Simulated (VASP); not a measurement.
A run of VASP 6.6.1 is set up as follows.

The input POSCAR:

```
BAs
1.0
    0.0000000000      2.3885000000      2.3885000000
    2.3885000000      0.0000000000      2.3885000000
    2.3885000000      2.3885000000      0.0000000000
B As
1 1
Direct
    0.0181290643      0.0181290643      0.0181290643
    0.7500000000      0.7500000000      0.7500000000
```

INCAR.step1

```
SYSTEM = BAs
ALGO = Normal
EDIFF = 1E-5
ENCUT = 550
GGA = PE
GGA_COMPAT = .FALSE.
ISMEAR = 0
LASPH = .TRUE.
LCHARG = .FALSE.
LREAL = .FALSE.
LWAVE = .TRUE.
NBANDS = 11
NELM = 120
PREC = Accurate
SIGMA = 0.05
```

The input INCAR.step2:

```
SYSTEM = BAs
ALGO = Normal
EDIFF = 1E-6
ENCUT = 550
GGA_COMPAT = .FALSE.
ISIF = 2
ISMEAR = 0
ISTART = 1
LASPH = .TRUE.
LCHARG = .FALSE.
LMIXTAU = .TRUE.
LREAL = .FALSE.
LWAVE = .FALSE.
METAGGA = R2SCAN
NBANDS = 11
NELM = 120
PREC = Accurate
SIGMA = 0.05
```

The input KPOINTS:

```
k-points
0
G
  10 10 10
  0 0 0
```

Potentials or basis: VASP PAW PBE potentials, release 64 (B, As).

The run is started by

```console
$ cat potpaw_PBE.64/B/POTCAR potpaw_PBE.64/As/POTCAR > POTCAR
$ cp INCAR.step1 INCAR
$ mpirun -np 1 vasp_std > vasp.out
$ cp INCAR.step2 INCAR
$ mpirun -np 1 vasp_std > vasp.out
```

Task: Predict the band gap on the k mesh.

Result: Zero (band 4 reaches 7.34 eV, above the bottom of band 5 at 7.30 eV).

Task: Estimate the pressure.

Result: 2.1 GPa.

Task: Predict the largest force.

Result: 1.955 eV/Å.

Stress tensor (GPa, compression positive):
```
 2.06 -2.43 -2.43
-2.43  2.06 -2.43
-2.43 -2.43  2.06
```

Caveat: the cell differs from its parent crystal (all B atoms moved +0.150 Å, as atom 1 along Cartesian [1 1 1]); the PAW data sets were made with another functional, which shifts forces and pressure a little.

The r2SCAN single point behind this (2 atoms in its input) took 1.7 min of wall time on one MPI rank of Intel Xeon Platinum 8375C (Ice Lake). The host was shared with other jobs.
